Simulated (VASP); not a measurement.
Input of a VASP 6.6.1 run:

The input INCAR:

```
SYSTEM = V
PREC = Accurate
ENCUT = 500
EDIFF = 1E-6
ISMEAR = 0
SIGMA = 0.1
LREAL = .FALSE.
LASPH = .TRUE.
NELM = 120
ALGO = Normal
ISIF = 2
LWAVE = .FALSE.
LCHARG = .FALSE.
GGA = PE
IVDW = 12
NBANDS = 12
GGA_COMPAT = .FALSE.
```

KPOINTS

```
Automatic mesh
0
G
  20 20 20
  0 0 0
```

File POSCAR:

```
V
1.0
   -1.4756716887      1.4756716887      1.4756716887
    1.4756716887     -1.4756716887      1.4756716887
    1.4756716887      1.4756716887     -1.4756716887
V
1
Direct
    0.0000000000      0.0000000000      0.0000000000
```

Potentials or basis: VASP PAW PBE potentials, release 64 (V_sv).

Run with:

```sh
$ cat potpaw_PBE.64/V_sv/POTCAR > POTCAR
$ mpirun -np 1 vasp_std > vasp.out
```

(1) What does it give for the dispersion energy per atom?

(2) What does it give for the pressure?

(3) Predict the band gap on the k mesh.

Results:

(1) -0.713 eV.

(2) 0.1 GPa.

(3) zero (an odd number of electrons rules out a gap without spin polarisation).

The PBE+D3(BJ) single point behind this needed 22 s of wall time on one MPI rank of Intel Xeon (Emerald Rapids). The host was shared with other jobs, which can slow a run.
